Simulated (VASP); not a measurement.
# MgO2 (R-3m) in VASP: a series of runs

Runs on MgO2. Level: r2SCAN. Tasks: single point.

Program: VASP 6.6.1. These are calculated values, not measurements. Logs are shortened: lines on timing, memory, paths and dates and some standing lists are left out, and cuts for length are marked.

### 1 The cell of the first run

Symmetry: R-3m, No. 166, trigonal system. The conventional cell has a = 3.370 Å, b = 3.370 Å, c = 9.958 Å, α = 90.00°, β = 90.00°, γ = 120.00°. Mg (site symmetry -3m) has 6 O at 2.17 Å within 2.9 Å. O (site symmetry 3m) has 1 O at 1.42 Å within 1.9 Å.

### 2 Single point, r2SCAN (strain +0.050 along x and y, -0.050 along z)

POSCAR reads:

```
MgO2
1.0
    1.6849990668      0.9728346648      3.3192799312
   -1.6849990668      0.9728346648      3.3192799312
    0.0000000000     -1.9456693296      3.3192799312
Mg O
1 2
Direct
    0.0000000000      0.0000000000      0.0000000000
    0.4287860000      0.4287860000      0.4287860000
    0.5712140000      0.5712140000      0.5712140000
```

INCAR.step1 reads:

```
  ALGO = Normal
  EDIFF = 1E-5
  ENCUT = 920
  GGA = PE
  GGA_COMPAT = False
  ISMEAR = 0
  LASPH = True
  LCHARG = False
  LREAL = False
  LWAVE = True
  NBANDS = 18
  NELM = 120
  PREC = Accurate
  SIGMA = 0.05
```

INCAR.step2 reads:

```
  ALGO = Normal
  EDIFF = 1E-6
  ENCUT = 920
  GGA_COMPAT = False
  ISIF = 2
  ISMEAR = 0
  ISTART = 1
  LASPH = True
  LCHARG = True
  LELF = True
  LMIXTAU = True
  LREAL = False
  LVHAR = True
  LWAVE = False
  METAGGA = R2SCAN
  NBANDS = 18
  NELM = 120
  PREC = Accurate
  SIGMA = 0.05
```

KPOINTS reads:

```
k-points
0
Gamma
  12 12 12
```

Potentials or basis: VASP PAW PBE potentials, release 64 (Mg_sv, O).

Started as:

```bash
$ cat potpaw_PBE.64/Mg_sv/POTCAR potpaw_PBE.64/O/POTCAR > POTCAR
$ cp INCAR.step1 INCAR
$ mpirun -np 1 vasp_std > vasp.out
$ cp INCAR.step2 INCAR
$ mpirun -np 1 vasp_std > vasp.out
```

OUTCAR:

```text
EDIFF = 1E-6
   ENCUT = 920
   ISIF = 2
   ISMEAR = 0
   ISTART = 1
   LASPH = True
   LREAL = False
   METAGGA = R2SCAN
   NELM = 120
   PREC = Accurate

 ion  position               nearest neighbor table
   1  0.000  0.000  0.000-
   2  0.429  0.429  0.429-   3 1.42
   3  0.571  0.571  0.571-   2 1.42

  LATTYP: Found a trigonal (rhomboedric) cell.
 ALAT       =     3.8474989801
 COS(alpha) =     0.6164055648

  Lattice vectors:

 A1 = (   1.6849990668,   0.9728346648,   3.3192799312)
 A2 = (  -1.6849990668,   0.9728346648,   3.3192799312)
 A3 = (   0.0000000000,  -1.9456693296,   3.3192799312)

Analysis of symmetry for initial positions (statically):
=====================================================================
 Subroutine PRICEL returns:
 Original cell was already a primitive cell.

 Routine SETGRP: Setting up the symmetry group for a
 trigonal (rhombohedral) supercell.

 Subroutine GETGRP returns: Found 12 space group operations
 (whereof 12 operations were pure point group operations)
 out of a pool of 12 trial point group operations.

The static configuration has the point symmetry D_3d.

Analysis of symmetry for dynamics (positions and initial velocities):
=====================================================================
 Subroutine PRICEL returns:
 Original cell was already a primitive cell.

 Routine SETGRP: Setting up the symmetry group for a
 trigonal (rhombohedral) supercell.

 Subroutine GETGRP returns: Found 12 space group operations
 (whereof 12 operations were pure point group operations)
 out of a pool of 12 trial point group operations.

The dynamic configuration has the point symmetry D_3d.

 Subroutine INISYM returns: Found 12 space group operations
 (whereof 12 operations are pure point group operations),
 and found     1 'primitive' translations

----------------------------------------------------------------------------------------

                                     Primitive cell

  volume of cell :      32.6463

  direct lattice vectors                    reciprocal lattice vectors
     1.684999067  0.972834665  3.319279931     0.296736069  0.171320650  0.100423387
    -1.684999067  0.972834665  3.319279931    -0.296736069  0.171320650  0.100423387
     0.000000000 -1.945669330  3.319279931     0.000000000 -0.342641299  0.100423387

  length of vectors
     3.847498980  3.847498980  3.847498980     0.357054501  0.357054501  0.357054501

  position of ions in fractional coordinates (direct lattice)
     0.000000000  0.000000000  0.000000000
     0.428786000  0.428786000  0.428786000
     0.571214000  0.571214000  0.571214000

  ion indices of the primitive-cell ions
   primitive index   ion index
                 1           1
                 2           2
                 3           3

----------------------------------------------------------------------------------------

 KPOINTS: k-points

Automatic generation of k-mesh.
 Grid dimensions read from file:
 generate k-points for:   12   12   12

 Generating k-lattice:

  Cartesian coordinates                     Fractional coordinates (reciprocal lattice)
     0.024728006  0.014276721  0.008368616     0.083333333 -0.000000000  0.000000000
    -0.024728006  0.014276721  0.008368616    -0.000000000  0.083333333  0.000000000
     0.000000000 -0.028553442  0.008368616     0.000000000  0.000000000  0.083333333

  Length of vectors
     0.029754542  0.029754542  0.029754542

  Shift w.r.t. Gamma in fractional coordinates (k-lattice)
     0.000000000  0.000000000  0.000000000

 Subroutine IBZKPT returns following result:
 ===========================================

 Found    189 irreducible k-points:

 Following reciprocal coordinates:
            Coordinates               Weight
  0.000000  0.000000  0.000000      1.000000
  0.083333  0.000000  0.000000      6.000000
  0.166667  0.000000  0.000000      6.000000
  0.250000  0.000000 -0.000000      6.000000
  0.333333  0.000000  0.000000      6.000000
  0.416667  0.000000  0.000000      6.000000
[... 16 lines left out ...]
  0.500000  0.166667  0.000000     12.000000
 -0.416667  0.166667 -0.000000     12.000000
 [... further k-points ...]
   k-points           NKPTS =    189   k-points in BZ     NKDIM =    189   number of bands    NBANDS=     18
   number of dos      NEDOS =    301   number of ions     NIONS =      3
   total plane-waves  NPLWV =  64000
   dimension x,y,z NGX =    40 NGY =   40 NGZ =   40
   dimension x,y,z NGXF=    80 NGYF=   80 NGZF=   80
   ions per type =               1   2
   NGX,Y,Z   is equivalent  to a cutoff of  17.28, 17.28, 17.28 a.u.
   NGXF,Y,Z  is equivalent  to a cutoff of  34.57, 34.57, 34.57 a.u.
 SYSTEM =  unknown system
   PREC   = accura    normal or accurate (medium, high low for compatibility)
   ISTART =      1    job   : 0-new  1-cont  2-samecut
   ICHARG =      0    charge: 1-file 2-atom 10-const
   ISPIN  =      1    spin polarized calculation?
   LNONCOLLINEAR =      F non collinear calculations
   LSORBIT =      F    spin-orbit coupling
   LASPH  =      T    aspherical Exc in radial PAW
   ENCUT  =  920.0 eV  67.62 Ry    8.22 a.u.   9.52  9.52  9.52*2*pi/ulx,y,z
   NELM   =    120;   NELMIN=  2; NELMDL=  0     # of ELM steps
   EDIFF  = 0.1E-05   stopping-criterion for ELM
   LREAL  =      F    real-space projection
   EDIFFG = 0.1E-04   stopping-criterion for IOM
   NSW    =      0    number of steps for IOM
   IBRION =     -1    ionic relax: 0-MD 1-quasi-New 2-CG
   NFREE  =      0    steps in history (QN), initial steepest desc. (CG)
   ISIF   =      2    stress and relaxation
   ISYM   =      2    0-nonsym 1-usesym 2-fastsym
   POTIM  = 0.5000    time-step for ionic-motion
   TEBEG  =    0.0;   TEEND  =   0.0 temperature during run
   PSTRESS=    0.0 pullay stress
   NELECT =      22.0000    total number of electrons
   NUPDOWN=      -1.0000    fix difference up-down
   EMIN   =  10.00;   EMAX   =-10.00  energy-range for DOS
   EFERMI =   0.00;   METHOD = LEGACY
   ISMEAR =     0;   SIGMA  =   0.05  broadening in eV -4-tet -1-fermi 0-gaus
   EFERMI_NEDOS =   21; number of points for ismear=-14 and -15
   IALGO  =     38    algorithm
   IMIX   =      4    mixing-type and parameters
     AMIX     =   0.40;   BMIX     =  1.00
     AMIX_MAG =   1.60;   BMIX_MAG =  1.00
  volume/ion in A,a.u.               =      10.88        73.44
  Fermi-wavevector in a.u.,A,eV,Ry     =   1.435284  2.712293 28.028540  2.060040
  Thomas-Fermi vector in A             =   2.554599
   LORBIT       =      0    0 simple, 1 ext, 2 COOP (PROOUT), +10 PAW based schemes
   METAGGA = R2SCAN    functional components
   LHFCALC =     F    Hartree Fock is set to
   AEXX    =    0.0000 exact exchange contribution
   IVDW    =     0    specifies the selected vdW correction
   LEPSILON=     F    determine dielectric tensor
   LRPA    =     F    only Hartree local field effects (RPA)
 non-spin polarized calculation
 Gauss-broadening in eV      SIGMA  =   0.05
  energy-cutoff  :      920.00
  volume of cell :       32.65
 maximum number of plane-waves:      2091
 NGX is ok and might be reduce to    40

 number of electron      21.9999999 magnetization

 Free energy of the ion-electron system (eV)
  ---------------------------------------------------
  ext. energy  EPLUGINS =         0.00000000
  ---------------------------------------------------
  free energy    TOTEN  =       -21.27461567 eV

  energy without entropy =      -21.27461567  energy(sigma->0) =      -21.27461567

 E-fermi :   2.5691     XC(G=0): -10.7190

 val. band max:        2.3212729132   @ k =   0.5000   0.5000   0.0000
 cond. band min:       5.7248241531   @ k =   0.3333   0.3333   0.3333
 fundamental gap:      3.4035512399
 Fermi energy:         2.5691424536

 k-point     1 :       0.0000    0.0000    0.0000
  band No.  band energies     occupation
      1     -74.6199      2.00000
      2     -39.7863      2.00000
      3     -39.7003      2.00000
      4     -39.7003      2.00000
      5     -20.9586      2.00000
      6     -12.7264      2.00000
[... 10 lines left out ...]
     17      17.8870      0.00000
     18      18.5802      0.00000

 k-point     2 :       0.0833    0.0000    0.0000
  band No.  band energies     occupation
      1     -74.6198      2.00000
      2     -39.7862      2.00000
      3     -39.7016      2.00000
      4     -39.7006      2.00000
      5     -20.9359      2.00000
      6     -12.7541      2.00000
[... 10 lines left out ...]
     17      18.0316      0.00000
     18      18.3420      0.00000

 k-point     3 :       0.1667    0.0000    0.0000
  band No.  band energies     occupation
      1     -74.6196      2.00000
      2     -39.7859      2.00000
      3     -39.7051      2.00000
      4     -39.7013      2.00000
      5     -20.8731      2.00000
      6     -12.8296      2.00000
[... 10 lines left out ...]
     17      17.7883      0.00000
     18      18.4029      0.00000

 k-point     4 :       0.2500    0.0000   -0.0000
  band No.  band energies     occupation
      1     -74.6194      2.00000
      2     -39.7855      2.00000
      3     -39.7098      2.00000
      4     -39.7022      2.00000
      5     -20.7855      2.00000
      6     -12.9318      2.00000
[... 10 lines left out ...]
     17      17.9211      0.00000
     18      18.7972      0.00000

 k-point     5 :       0.3333    0.0000    0.0000
  band No.  band energies     occupation
      1     -74.6191      2.00000
      2     -39.7852      2.00000
      3     -39.7145      2.00000
      4     -39.7031      2.00000
      5     -20.6957      2.00000
      6     -13.0336      2.00000
[... 10 lines left out ...]
     17      18.8619      0.00000
     18      19.0039      0.00000

 k-point     6 :       0.4167    0.0000    0.0000
  band No.  band energies     occupation
      1     -74.6189      2.00000
      2     -39.7849      2.00000
      3     -39.7179      2.00000
      4     -39.7038      2.00000
      5     -20.6285      2.00000
      6     -13.1080      2.00000
[... 10 lines left out ...]
     17      18.9844      0.00000
     18      19.6767      0.00000

 k-point     7 :       0.5000    0.0000   -0.0000
  band No.  band energies     occupation
      1     -74.6189      2.00000
      2     -39.7848      2.00000
      3     -39.7192      2.00000
      4     -39.7040      2.00000
      5     -20.6035      2.00000
      6     -13.1353      2.00000
[... 10 lines left out ...]
     17      18.9337      0.00000
     18      19.7475      0.00000

 k-point     8 :       0.0833    0.0833    0.0000
  band No.  band energies     occupation
      1     -74.6198      2.00000
      2     -39.7863      2.00000
      3     -39.7016      2.00000
      4     -39.7006      2.00000
      5     -20.9275      2.00000
      6     -12.7960      2.00000
[... 10 lines left out ...]
     17      18.3559      0.00000
     18      18.4311      0.00000
[... 229 lines left out ...]
     17      17.8945      0.00000
     18      19.4739      0.00000

 k-point    20 :       0.2500    0.1667   -0.0000
  band No.  band energies     occupation
      1     -74.6195      2.00000
      2     -39.7861      2.00000
      3     -39.7076      2.00000
      4     -39.7023      2.00000
      5     -20.7775      2.00000
      6     -13.0834      2.00000
[... 10 lines left out ...]
     17      17.6610      0.00000
     18      19.9211      0.00000

 k-point    21 :       0.3333    0.1667   -0.0000
  band No.  band energies     occupation
      1     -74.6192      2.00000
      2     -39.7858      2.00000
      3     -39.7110      2.00000
      4     -39.7037      2.00000
      5     -20.6979      2.00000
      6     -13.1794      2.00000
[... 10 lines left out ...]
     17      17.6601      0.00000
     18      19.9267      0.00000

 k-point    22 :       0.4167    0.1667    0.0000
  band No.  band energies     occupation
      1     -74.6190      2.00000
      2     -39.7854      2.00000
      3     -39.7143      2.00000
      4     -39.7053      2.00000
      5     -20.6253      2.00000
      6     -13.2383      2.00000
[... 10 lines left out ...]
     17      17.8735      0.00000
     18      19.6430      0.00000

 k-point    23 :       0.5000    0.1667    0.0000
  band No.  band energies     occupation
      1     -74.6189      2.00000
      2     -39.7850      2.00000
      3     -39.7166      2.00000
      4     -39.7065      2.00000
      5     -20.5803      2.00000
      6     -13.2445      2.00000
[... 10 lines left out ...]
     17      17.9339      0.00000
     18      19.2509      0.00000

 k-point    24 :      -0.4167    0.1667   -0.0000
  band No.  band energies     occupation
      1     -74.6188      2.00000
      2     -39.7848      2.00000
      3     -39.7175      2.00000
      4     -39.7070      2.00000
      5     -20.5761      2.00000
      6     -13.1956      2.00000
[... 10 lines left out ...]
     17      18.0516      0.00000
     18      18.9039      0.00000

 [... further k-points ...]

------------------------ aborting loop because EDIFF is reached ----------------------------------------

  FORCE on cell =-STRESS in cart. coord.  units (eV):
  Direction    XX          YY          ZZ          XY          YZ          ZX
  --------------------------------------------------------------------------------------
  -------------------------------------------------------------------------------------
  Total       -3.1920640     -3.1920640      4.2845737      0.0000000      0.0000000      0.0000000
  in kB     -156.6564723   -156.6564723    210.2734162      0.0000000      0.0000000      0.0000000
  external PRESSURE =     -34.3465095 kB  Pullay stress =       0.0000000 kB

 VOLUME and BASIS-vectors are now :
 -----------------------------------------------------------------------------
  energy-cutoff  :      920.00
  volume of cell :       32.65
      direct lattice vectors                 reciprocal lattice vectors
     1.684999067  0.972834665  3.319279931     0.296736069  0.171320650  0.100423387
    -1.684999067  0.972834665  3.319279931    -0.296736069  0.171320650  0.100423387
     0.000000000 -1.945669330  3.319279931     0.000000000 -0.342641299  0.100423387

 POSITION                                       TOTAL-FORCE (eV/Angst)
 -----------------------------------------------------------------------------------
      0.00000      0.00000      0.00000         0.000000      0.000000     -0.000000
      0.00000      0.00000      4.26978         0.000000      0.000000     -2.439180
      0.00000      0.00000      5.68806         0.000000     -0.000000      2.439180
 -----------------------------------------------------------------------------------
    total drift:                               -0.000000     -0.000000      0.000000

  FREE ENERGIE OF THE ION-ELECTRON SYSTEM (eV)
  ---------------------------------------------------
  free  energy   TOTEN  =       -21.2746156720 eV

  energy  without entropy=      -21.2746156720  energy(sigma->0) =      -21.27461567
```

It took 13 min on 1 thread of Intel Xeon Platinum 8488C (Sapphire Rapids), shared host; peak memory 0.42 GiB.

What came out:

| Property | Result |
| --- | --- |
| Free energy | -21.2746 eV |
| Pressure | -3.4 GPa |
| Largest force | 2.439 eV/Å |
| Band gap on the k mesh | 3.40 eV (least direct gap 3.63 eV) |

Forces in eV/Å, atoms in the order of the input:
```
Mg   0.000  0.000  0.000
O    0.000  0.000 -2.439
O    0.000  0.000  2.439
```

Stress tensor (GPa, compression positive):
```
-15.67   0.00   0.00
  0.00 -15.67   0.00
  0.00   0.00  21.03
```

Caveat: the cell differs from its parent crystal (strain +0.050 along x and y, -0.050 along z); the stress differs along the axes, from -16 to 21 GPa; the PAW data sets were made with another functional, which shifts forces and pressure a little. A k mesh can miss the band edges.

(Part 1 of 2 ends here.)
